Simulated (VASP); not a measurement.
# Zn (P6_3/mmc) in VASP: notebook

The runs below take Zn through single point, with r2SCAN.

Everything below comes from runs of VASP 6.6.1. Logs are shortened: lines on timing, memory, paths and dates and some standing lists are left out, and cuts for length are marked.

## (1) The cell of the first run

Symmetry: P6_3/mmc, No. 194, hexagonal system. Conventional cell: a = 2.653 Å, b = 2.653 Å, c = 4.903 Å, α = 90.00°, β = 90.00°, γ = 120.00°. Zn (site symmetry -6m2) has 12 Zn at 2.65 to 2.89 Å within 3.5 Å.

## (2) Single point, r2SCAN (14.94 Å³/atom)

POSCAR reads:

```
Zn
1.0
    2.6531873450      0.0000000000      0.0000000000
   -1.3265936725      2.2977276418      0.0000000000
    0.0000000000      0.0000000000      4.9025740667
Zn
2
Direct
    0.3333333333      0.6666666667      0.2500000000
    0.6666666667      0.3333333333      0.7500000000
```

INCAR.step1 reads:

```
  PREC = Accurate
  ENCUT = 520
  ISMEAR = -1
  SIGMA = 0.1
  LREAL = False
  LASPH = True
  NELM = 80
  NBANDS = 19
  GGA = PE
  ALGO = Normal
  EDIFF = 1E-4
  LWAVE = True
  LCHARG = False
```

INCAR.step2 reads:

```
  PREC = Accurate
  ENCUT = 520
  EDIFF = 1E-7
  ISMEAR = -1
  SIGMA = 0.1
  LREAL = False
  LASPH = True
  NELM = 80
  ALGO = Normal
  ISIF = 2
  LWAVE = False
  LCHARG = False
  METAGGA = R2SCAN
  LMIXTAU = True
  NBANDS = 19
  ISTART = 1
```

KPOINTS reads:

```
Automatic mesh
0
Gamma
  23 23 11
```

Potentials or basis: VASP PAW PBE potentials, release 64 (Zn).

On the command line:

```sh
$ cat potpaw_PBE.64/Zn/POTCAR > POTCAR
$ cp INCAR.step1 INCAR
$ mpirun -np 1 vasp_std > vasp.out
$ cp INCAR.step2 INCAR
$ mpirun -np 1 vasp_std > vasp.out
```

OUTCAR:

```text
PREC = Accurate
   ENCUT = 520
   EDIFF = 1E-7
   ISMEAR = -1
   LREAL = False
   LASPH = True
   NELM = 80
   ISIF = 2
   METAGGA = R2SCAN
   ISTART = 1

 ion  position               nearest neighbor table
   1  0.333  0.667  0.250-   2 2.89   2 2.89   2 2.89   2 2.89   2 2.89   2 2.89
   2  0.667  0.333  0.750-   1 2.89   1 2.89   1 2.89   1 2.89   1 2.89   1 2.89

  LATTYP: Found a hexagonal cell.
 ALAT       =     2.6531873450
 C/A-ratio  =     1.8478054616

  Lattice vectors:

 A1 = (   2.6531873450,   0.0000000000,   0.0000000000)
 A2 = (  -1.3265936725,   2.2977276418,   0.0000000000)
 A3 = (   0.0000000000,   0.0000000000,   4.9025740667)

Analysis of symmetry for initial positions (statically):
=====================================================================
 Subroutine PRICEL returns:
 Original cell was already a primitive cell.

 Routine SETGRP: Setting up the symmetry group for a
 hexagonal supercell.

 Subroutine GETGRP returns: Found 24 space group operations
 (whereof 12 operations were pure point group operations)
 out of a pool of 24 trial point group operations.

The static configuration has the point symmetry D_3d.
 The point group associated with its full space group is D_6h.

Analysis of symmetry for dynamics (positions and initial velocities):
=====================================================================
 Subroutine PRICEL returns:
 Original cell was already a primitive cell.

 Routine SETGRP: Setting up the symmetry group for a
 hexagonal supercell.

 Subroutine GETGRP returns: Found 24 space group operations
 (whereof 12 operations were pure point group operations)
 out of a pool of 24 trial point group operations.

The dynamic configuration has the point symmetry D_3d.
 The point group associated with its full space group is D_6h.

 Subroutine INISYM returns: Found 24 space group operations
 (whereof 12 operations are pure point group operations),
 and found     1 'primitive' translations

----------------------------------------------------------------------------------------

                                     Primitive cell

  volume of cell :      29.8876

  direct lattice vectors                    reciprocal lattice vectors
     2.653187345  0.000000000  0.000000000     0.376905160  0.217606295  0.000000000
    -1.326593673  2.297727642  0.000000000     0.000000000  0.435212591  0.000000000
     0.000000000  0.000000000  4.902574067     0.000000000  0.000000000  0.203974481

  length of vectors
     2.653187345  2.653187345  4.902574067     0.435212591  0.435212591  0.203974481

  position of ions in fractional coordinates (direct lattice)
     0.333333333  0.666666667  0.250000000
     0.666666667  0.333333333  0.750000000

  ion indices of the primitive-cell ions
   primitive index   ion index
                 1           1
                 2           2

----------------------------------------------------------------------------------------

 KPOINTS: Automatic mesh

Automatic generation of k-mesh.
 Grid dimensions read from file:
 generate k-points for:   23   23   11

 Generating k-lattice:

  Cartesian coordinates                     Fractional coordinates (reciprocal lattice)
     0.016387181  0.009461143  0.000000000     0.043478261  0.000000000  0.000000000
     0.000000000  0.018922287  0.000000000     0.000000000  0.043478261  0.000000000
     0.000000000  0.000000000  0.018543135     0.000000000  0.000000000  0.090909091

  Length of vectors
     0.018922287  0.018922287  0.018543135

  Shift w.r.t. Gamma in fractional coordinates (k-lattice)
     0.000000000  0.000000000  0.000000000

 Subroutine IBZKPT returns following result:
 ===========================================

 Found    336 irreducible k-points:

 Following reciprocal coordinates:
            Coordinates               Weight
  0.000000  0.000000  0.000000      1.000000
  0.043478  0.000000  0.000000      6.000000
  0.086957  0.000000  0.000000      6.000000
  0.130435  0.000000  0.000000      6.000000
  0.173913  0.000000  0.000000      6.000000
  0.217391  0.000000  0.000000      6.000000
[... 16 lines left out ...]
  0.478261  0.043478  0.000000      6.000000
  0.086957  0.086957  0.000000      6.000000
 [... further k-points ...]
   k-points           NKPTS =    336   k-points in BZ     NKDIM =    336   number of bands    NBANDS=     19
   number of dos      NEDOS =    301   number of ions     NIONS =      2
   total plane-waves  NPLWV =  14400
   dimension x,y,z NGX =    20 NGY =   20 NGZ =   36
   dimension x,y,z NGXF=    40 NGYF=   40 NGZF=   72
   ions per type =               2
   NGX,Y,Z   is equivalent  to a cutoff of  12.53, 12.53, 12.21 a.u.
   NGXF,Y,Z  is equivalent  to a cutoff of  25.06, 25.06, 24.42 a.u.
 SYSTEM =  unknown system
   PREC   = accura    normal or accurate (medium, high low for compatibility)
   ISTART =      1    job   : 0-new  1-cont  2-samecut
   ICHARG =      0    charge: 1-file 2-atom 10-const
   ISPIN  =      1    spin polarized calculation?
   LNONCOLLINEAR =      F non collinear calculations
   LSORBIT =      F    spin-orbit coupling
   LASPH  =      T    aspherical Exc in radial PAW
   ENCUT  =  520.0 eV  38.22 Ry    6.18 a.u.   4.93  4.93  9.12*2*pi/ulx,y,z
   NELM   =     80;   NELMIN=  2; NELMDL=  0     # of ELM steps
   EDIFF  = 0.1E-06   stopping-criterion for ELM
   LREAL  =      F    real-space projection
   EDIFFG = 0.1E-05   stopping-criterion for IOM
   NSW    =      0    number of steps for IOM
   IBRION =     -1    ionic relax: 0-MD 1-quasi-New 2-CG
   NFREE  =      0    steps in history (QN), initial steepest desc. (CG)
   ISIF   =      2    stress and relaxation
   ISYM   =      2    0-nonsym 1-usesym 2-fastsym
   POTIM  = 0.5000    time-step for ionic-motion
   TEBEG  =    0.0;   TEEND  =   0.0 temperature during run
   PSTRESS=    0.0 pullay stress
   NELECT =      24.0000    total number of electrons
   NUPDOWN=      -1.0000    fix difference up-down
   EMIN   =  10.00;   EMAX   =-10.00  energy-range for DOS
   EFERMI =   0.00;   METHOD = LEGACY
   ISMEAR =    -1;   SIGMA  =   0.10  broadening in eV -4-tet -1-fermi 0-gaus
   EFERMI_NEDOS =   21; number of points for ismear=-14 and -15
   IALGO  =     38    algorithm
   IMIX   =      4    mixing-type and parameters
     AMIX     =   0.40;   BMIX     =  1.00
     AMIX_MAG =   1.60;   BMIX_MAG =  1.00
  volume/ion in A,a.u.               =      14.94       100.85
  Fermi-wavevector in a.u.,A,eV,Ry     =   1.521651  2.875503 31.503223  2.315422
  Thomas-Fermi vector in A             =   2.630337
   LORBIT       =      0    0 simple, 1 ext, 2 COOP (PROOUT), +10 PAW based schemes
   METAGGA = R2SCAN    functional components
   LHFCALC =     F    Hartree Fock is set to
   AEXX    =    0.0000 exact exchange contribution
   IVDW    =     0    specifies the selected vdW correction
   LEPSILON=     F    determine dielectric tensor
   LRPA    =     F    only Hartree local field effects (RPA)
 non-spin polarized calculation
  energy-cutoff  :      520.00
  volume of cell :       29.89
 maximum number of plane-waves:       827
 NGX is ok and might be reduce to    20

 number of electron      24.0000009 magnetization

 Free energy of the ion-electron system (eV)
  ---------------------------------------------------
  ext. energy  EPLUGINS =         0.00000000
  ---------------------------------------------------
  free energy    TOTEN  =       -17.79368858 eV

  energy without entropy =      -17.77962550  energy(sigma->0) =      -17.78665704

 E-fermi :   3.1214     XC(G=0): -12.7398

 val. band max:        3.1137690900   @ k =   0.1304   0.0435   0.1818
 cond. band min:       3.1419907940   @ k =   0.3478   0.3043   0.2727
 fundamental gap:      0.0282217040
 Fermi energy:         3.1214195247

 k-point     1 :       0.0000    0.0000    0.0000
  band No.  band energies     occupation
      1      -7.9031      2.00000
      2      -5.9326      2.00000
      3      -5.1680      2.00000
      4      -4.9269      2.00000
      5      -4.9267      2.00000
      6      -4.8726      2.00000
[... 11 lines left out ...]
     18      23.2928      0.00000
     19      23.2928      0.00000

 k-point     2 :       0.0435    0.0000    0.0000
  band No.  band energies     occupation
      1      -7.8437      2.00000
      2      -5.9066      2.00000
      3      -5.1620      2.00000
      4      -4.9329      2.00000
      5      -4.9130      2.00000
      6      -4.8793      2.00000
[... 11 lines left out ...]
     18      22.5640      0.00000
     19      24.0143      0.00000

 k-point     3 :       0.0870    0.0000    0.0000
  band No.  band energies     occupation
      1      -7.6667      2.00000
      2      -5.8329      2.00000
      3      -5.1468      2.00000
      4      -4.9481      2.00000
      5      -4.8963      2.00000
      6      -4.8723      2.00000
[... 11 lines left out ...]
     18      22.0375      0.00000
     19      24.2494      0.00000

 k-point     4 :       0.1304    0.0000    0.0000
  band No.  band energies     occupation
      1      -7.3765      2.00000
      2      -5.7245      2.00000
      3      -5.1310      2.00000
      4      -4.9671      2.00000
      5      -4.9080      2.00000
      6      -4.8072      2.00000
[... 11 lines left out ...]
     18      21.2503      0.00000
     19      22.9164      0.00000

 k-point     5 :       0.1739    0.0000    0.0000
  band No.  band energies     occupation
      1      -6.9842      2.00000
      2      -5.6073      2.00000
      3      -5.1204      2.00000
      4      -4.9914      2.00000
      5      -4.8786      2.00000
      6      -4.8200      2.00000
[... 11 lines left out ...]
     18      20.1265      0.00000
     19      20.9830      0.00000

 k-point     6 :       0.2174    0.0000    0.0000
  band No.  band energies     occupation
      1      -6.5184      2.00000
      2      -5.5236      2.00000
      3      -5.0916      2.00000
      4      -5.0053      2.00000
      5      -4.9672      2.00000
      6      -4.7876      2.00000
[... 11 lines left out ...]
     18      19.6263      0.00000
     19      20.0386      0.00000

 k-point     7 :       0.2609    0.0000    0.0000
  band No.  band energies     occupation
      1      -6.0592      2.00000
      2      -5.5055      2.00000
      3      -5.1040      2.00000
      4      -5.0315      2.00000
      5      -4.9538      2.00000
      6      -4.7407      2.00000
[... 11 lines left out ...]
     18      19.1863      0.00000
     19      20.4903      0.00000

 k-point     8 :       0.3043    0.0000    0.0000
  band No.  band energies     occupation
      1      -5.7632      2.00000
      2      -5.5321      2.00000
      3      -5.2216      2.00000
      4      -4.9668      2.00000
      5      -4.8092      2.00000
      6      -4.8008      2.00000
[... 256 lines left out ...]
 k-point    20 :       0.3478    0.0435    0.0000
  band No.  band energies     occupation
      1      -5.6471      2.00000
      2      -5.5629      2.00000
      3      -5.3523      2.00000
      4      -4.8831      2.00000
      5      -4.8659      2.00000
      6      -4.7524      2.00000
[... 11 lines left out ...]
     18      19.2322      0.00000
     19      19.6788      0.00000

 k-point    21 :       0.3913    0.0435    0.0000
  band No.  band energies     occupation
      1      -5.6705      2.00000
      2      -5.5836      2.00000
      3      -5.4101      2.00000
      4      -4.9173      2.00000
      5      -4.8158      2.00000
      6      -4.7748      2.00000
[... 11 lines left out ...]
     18      19.0304      0.00000
     19      19.3276      0.00000

 k-point    22 :       0.4348    0.0435    0.0000
  band No.  band energies     occupation
      1      -5.6927      2.00000
      2      -5.5989      2.00000
      3      -5.4446      2.00000
      4      -4.9390      2.00000
      5      -4.7887      2.00000
      6      -4.7842      2.00000
[... 11 lines left out ...]
     18      18.9103      0.00000
     19      19.1121      0.00000

 k-point    23 :       0.4783    0.0435    0.0000
  band No.  band energies     occupation
      1      -5.7010      2.00000
      2      -5.6046      2.00000
      3      -5.4560      2.00000
      4      -4.9465      2.00000
      5      -4.7934      2.00000
      6      -4.7734      2.00000
[... 11 lines left out ...]
     18      18.8707      0.00000
     19      19.0393      0.00000

 k-point    24 :       0.0870    0.0870    0.0000
  band No.  band energies     occupation
      1      -7.2050      2.00000
      2      -5.6630      2.00000
      3      -5.1299      2.00000
      4      -4.9657      2.00000
      5      -4.9441      2.00000
      6      -4.7602      2.00000
[... 11 lines left out ...]
     18      22.0049      0.00000
     19      22.8008      0.00000

 [... further k-points ...]

------------------------ aborting loop because EDIFF is reached ----------------------------------------

  FORCE on cell =-STRESS in cart. coord.  units (eV):
  Direction    XX          YY          ZZ          XY          YZ          ZX
  --------------------------------------------------------------------------------------
  -------------------------------------------------------------------------------------
  Total       -0.6274520     -0.6274520     -0.3411354      0.0000000      0.0000000      0.0000000
  in kB      -33.6357013    -33.6357013    -18.2871786      0.0000000      0.0000000      0.0000000
  external PRESSURE =     -28.5195271 kB  Pullay stress =       0.0000000 kB

 VOLUME and BASIS-vectors are now :
 -----------------------------------------------------------------------------
  energy-cutoff  :      520.00
  volume of cell :       29.89
      direct lattice vectors                 reciprocal lattice vectors
     2.653187345  0.000000000  0.000000000     0.376905160  0.217606295  0.000000000
    -1.326593673  2.297727642  0.000000000     0.000000000  0.435212591  0.000000000
     0.000000000  0.000000000  4.902574067     0.000000000  0.000000000  0.203974481

 POSITION                                       TOTAL-FORCE (eV/Angst)
 -----------------------------------------------------------------------------------
     -0.00000      1.53182      1.22564        -0.000000      0.000000      0.000000
      1.32659      0.76591      3.67693         0.000000     -0.000000      0.000000
 -----------------------------------------------------------------------------------
    total drift:                               -0.000000      0.000000     -0.000000

  FREE ENERGIE OF THE ION-ELECTRON SYSTEM (eV)
  ---------------------------------------------------
  free  energy   TOTEN  =       -17.7936885809 eV

  energy  without entropy=      -17.7796255035  energy(sigma->0) =      -17.78665704
```

Run time: 4.6 min. Hardware: 1 thread of Intel Xeon 6975P-C (Granite Rapids), shared host; peak memory 0.26 GiB.

What came out:

```yaml
Free_energy: -17.7937 eV
Pressure: -2.9 GPa
Band_gap_on_the_k_mesh: zero (bands 12 and 13 overlap by 4.72 eV)
```

Levels at points of the mesh, in eV from the Fermi level:
| k point | band 8 | band 9 | band 10 | band 11 | band 12 | band 13 | band 14 | band 15 | band 16 | band 17 |
| --- | --- | --- | --- | --- | --- | --- | --- | --- | --- | --- |
| (0.00, 0.00, 0.00) | -7.66 | -7.66 | -7.44 | -7.44 | -3.88 | -3.07 | 14.69 | 18.21 | 18.56 | 18.56 |

Caveat: the PAW data sets were made with another functional, which shifts forces and pressure a little.

[end of part 1 of 2]

The gap in the log of VASP goes by the Fermi energy; the results here count the filled bands.